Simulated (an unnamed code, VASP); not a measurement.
# One calculation of MoS2, two programs

```xyz
6
Lattice="3.1731 0.0000 0.0000 -1.5865 2.7480 0.0000 0.0000 0.0000 12.4446" Properties=species:S:1:pos:R:3 pbc="T T T"
Mo    0.0000    1.8320    3.1111
Mo    1.5866    0.9160    9.3334
S     0.0000    1.8320    7.7902
S     1.5866    0.9160    1.5679
S     0.0000    1.8320   10.8767
S     1.5866    0.9160    4.6544
```

Alike in both runs: task single point; functional PBEsol; k mesh 12 × 12 × 2; no spin polarisation.

```csv
,VASP,unnamed code
version,VASP 6.6.1,unnamed code
potentials or method,"VASP PAW PBE potentials, release 64 (Mo_sv, S)","scalar-relativistic, plane waves, PAW"
plane-wave cutoff (eV),520,420
occupations,"methfessel-paxton of order 1, width 0.131 eV","cold, width 0.2 eV"
valence electrons in the cell,52,52
```

VASP gave:

```
gap on the k mesh at the Fermi level (eV)                     : 0.92
least direct gap on the mesh (eV)                             : 1.62
pressure (GPa)                                                : -1.3
traceless stress, the component that is largest in VASP (GPa) : 2.23
rms of the force components (eV/Å)                            : 0.044
```

Problem. Which values does the unnamed code return?

Solution. gap on the k mesh at the Fermi level (eV): 0.91; least direct gap on the mesh (eV): 1.61; pressure (GPa): -1.3; traceless stress, the component that is largest in VASP (GPa): 2.24; rms of the force components (eV/Å): 0.043.

VASP's potentials were made for PBE, not for PBEsol. Atom by atom the forces differ by 0.000 eV/Å (rms over components).

How long it took:

|  | VASP | unnamed code |
| --- | --- | --- |
| wall time | not given | 3 s |
| run on | 1 core | 2 threads |
| processor | Intel Xeon Platinum 8488C (Sapphire Rapids) | AMD EPYC 7R43 (Zen 3) |
| launch command | `mpirun -np 1 vasp_std > vasp.out` | `dft run input.yaml --threads 2 --pin off --max-ram 4096MiB --backend cpu --events-out ev --progress --plain --runs-dir out` |

Each time is that of a single run on a shared host, so it is rough. A run may also have computed things that aren't shown. The unnamed code was a development build. These times show the scale of the cost.
